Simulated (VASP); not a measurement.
A run of VASP 6.6.1:

The input INCAR:

```
SYSTEM = Ga
ALGO = Fast
EDIFF = 1E-6
ENCUT = 520
GGA = CA
ISIF = 2
ISMEAR = 0
LASPH = .TRUE.
LCHARG = .FALSE.
LREAL = .FALSE.
LWAVE = .FALSE.
NBANDS = 62
NELM = 80
PREC = Accurate
SIGMA = 0.1
```

KPOINTS

```
k-points
0
G
  4 4 18
  0 0 0
```

Contents of POSCAR:

```
Ga
1.0
    8.8597242146      0.0000000000      0.0000000000
    0.0000000000      8.8597242146      0.0000000000
    3.2788014337      2.2149310536      1.8864322541
Ga
8
Direct
    0.5843579740      0.1201867581      0.5192529674
    0.5843579740      0.6201867581      0.5192529674
    0.0843579740      0.9641712159      0.1433151365
    0.0843579740      0.4641712159      0.1433151365
    0.4156420260      0.8798132419      0.4807470326
    0.4156420260      0.3798132419      0.4807470326
    0.9156420260      0.0358287841      0.8566848635
    0.9156420260      0.5358287841      0.8566848635
```

Potentials or basis: VASP PAW LDA potentials, release 64 (Ga_d).

Run with:

```bash
$ cat potpaw_LDA.64/Ga_d/POTCAR > POTCAR
$ mpirun -np 1 vasp_std > vasp.out
```

Hardware: 1 thread of Intel(R) Xeon(R) Platinum 8375C CPU @ 2.90GHz (Ice Lake) (shared host).

Estimate the wall time of this run.

It took 60 min on 1 thread of Intel(R) Xeon(R) Platinum 8375C CPU @ 2.90GHz (Ice Lake), on a shared host, peak memory 0.95 GiB. Counts: scf iterations 14, k points 148.
